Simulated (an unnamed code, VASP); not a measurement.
## Two plane-wave programs on Cs

```xyz
2
Lattice="5.6233 0.0000 0.0000 -2.8117 4.8699 0.0000 0.0000 0.0000 9.2154" Properties=species:S:1:pos:R:3 pbc="T T T"
Cs    0.0000    3.2466    2.3038
Cs    2.8117    1.6233    6.9115
```

Alike in both runs: task single point; functional PBE; k mesh 8 × 8 × 4; occupations fermi-dirac, width 0.1 eV; no spin polarisation.

|  | VASP | unnamed code |
| --- | --- | --- |
| version | VASP 6.6.1 | unnamed code |
| potentials or method | VASP PAW PBE potentials, release 64 (Cs_sv) | plane waves (420 eV) with PAW, scalar-relativistic |
| plane-wave cutoff (eV) | 520 | 420 |
| valence electrons in the cell | 18 | 18 |

|  | VASP | unnamed code | unnamed code less VASP |
| --- | --- | --- | --- |
| pressure (GPa) | -0.1 | -0.1 | +0.01 |

The functional is the same, so the differences come from potentials, cutoffs and numerics.

Neither program's run includes spin-orbit coupling.
